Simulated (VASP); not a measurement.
Cr: single point with PBE

Crystal: Cr.

```
Cr
1.0
    -1.73181    1.73179    1.19472
     1.73179   -1.73181    1.19472
     2.84499    2.84499   -1.19475
Cr
2
Cartesian
  1.1132 4.5768 0.0000
  0.5566 2.2884 0.5973
```

- Program: VASP 6.6.1
- Task: single point
- Functional: PBE
- Potentials or basis: VASP PAW PBE potentials, release 64 (Cr_pv)
- Cutoff: 520 eV
- k mesh: 17 × 17 × 9
- Occupations: fermi-dirac, width 0.1 eV
- Spin: no spin polarisation

```json
{"Pressure": "-0.5 GPa", "Band gap on the k mesh": "zero (bands 12 and 13 overlap by 0.78 eV)"}
```

Stress tensor (GPa, compression positive):
```
-0.49 -0.07  0.00
-0.07 -0.49  0.00
 0.00  0.00 -0.38
```

Levels at points of the mesh, in eV from the Fermi level:
| k point | band 10 | band 11 | band 12 | band 13 | band 14 | band 15 |
| --- | --- | --- | --- | --- | --- | --- |
| (0.00, 0.00, 0.00) | -1.51 | -0.74 | 0.43 | 0.74 | 0.75 | 1.41 |

It took 10 min on 1 thread of AMD EPYC 7571, on a shared host, peak memory 0.31 GiB.

Caveat: the run has no spin polarisation. Spin polarisation is off, so any magnetic state and its effect on volume and gap are missing.
